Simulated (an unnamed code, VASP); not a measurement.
**One calculation of Tl2F, two programs**

File INCAR:

```
PREC = Accurate
ENCUT = 600
EDIFF = 1E-7
ISMEAR = 0
SIGMA = 0.1
LREAL = F
LASPH = T
NELM = 100
ALGO = Fast
ISIF = 3
LWAVE = F
LCHARG = F
GGA = PE
IBRION = 2
NSW = 100
EDIFFG = -0.01
```

File KPOINTS:

```
Automatic mesh
0
Gamma
  12 12 14
```

The input POSCAR:

```
Tl2F
1.0
    5.2429544036      0.0000000000      0.0000000000
   -2.6214772018      4.5405317044      0.0000000000
    0.0000000000      0.0000000000      3.2019814523
Tl F
2 1
Direct
    0.3333333333      0.6666666667      0.5000000000
    0.6666666667      0.3333333333      0.5000000000
    0.0000000000      0.0000000000      0.0000000000
```

Input for the unnamed code:

```yaml
crystal:
  lattice:
    - [5.2429544036, 0.0, 0.0]
    - [-2.6214772018, 4.5405317044, 0.0]
    - [0.0, 0.0, 3.2019814523]
  atoms:
    - { symbol: Tl, position: [0.3333333333, 0.6666666667, 0.5] }
    - { symbol: Tl, position: [0.6666666667, 0.3333333333, 0.5] }
    - { symbol: F, position: [0.0, 0.0, 0.0] }
basis:
  ecutwfc: 420
kpoints:
  mp_grid: { grid: [12, 12, 14] }
hamiltonian:
  xc: pbe
scf:
  occupations: { method: gaussian, width: 0.1 }
output:
  forces: true
  stress: true
  eigenvalues: true
relax:
  adjacent_minimum: "off"
  f_tol: 0.01
  max_steps: 80
  cell: { stress_tol: 0.05 }
```

Change from the starting cell: species swapped into the EuHg2 type (P6/mmm, No. 191).

Alike in both runs: task relaxation of cell and atoms; functional PBE; k mesh 12 × 12 × 14; occupations gaussian, width 0.1 eV; no spin polarisation.

```csv
,VASP,unnamed code
version,VASP 6.6.1,unnamed code
potentials or method,"VASP PAW PBE potentials, release 64 (Tl_d, F)","scalar-relativistic, plane waves, PAW"
plane-wave cutoff (eV),600,420
valence electrons in the cell,33,33
```

The unnamed code gave:

```
gap on the k mesh at the Fermi level, each at its own relaxed structure (eV)  : none
relaxed volume (Å³/atom)                                                      : 25.77
relaxed length of the cell vector where the two differ most in proportion (Å) : 3.284
```

Task: What did VASP give for the same quantities?

Result: gap on the k mesh at the Fermi level, each at its own relaxed structure (eV): none; relaxed volume (Å³/atom): 25.66; relaxed length of the cell vector where the two differ most in proportion (Å): 3.278.

A gap of «none» marks a metal or a gap that the smearing closes.

Neither program's run includes spin-orbit coupling.

Run times:

|  | unnamed code | VASP |
| --- | --- | --- |
| wall time | 138 s | not given |
| run on | 1 thread | 1 core |
| processor | Arm Neoverse N1 | AMD EPYC 9755 |
| launch command | `dft run input.yaml --threads 1 --pin off --max-ram 2560MiB --backend cpu --events-out ev --progress --plain --runs-dir out` | `mpirun -np 1 vasp_std > vasp.out` |

Each time is that of a single run on a shared host, so it is rough. The unnamed code's time covers its whole relaxation, of 6 steps. The unnamed code was a development build. These times show the scale of the cost.
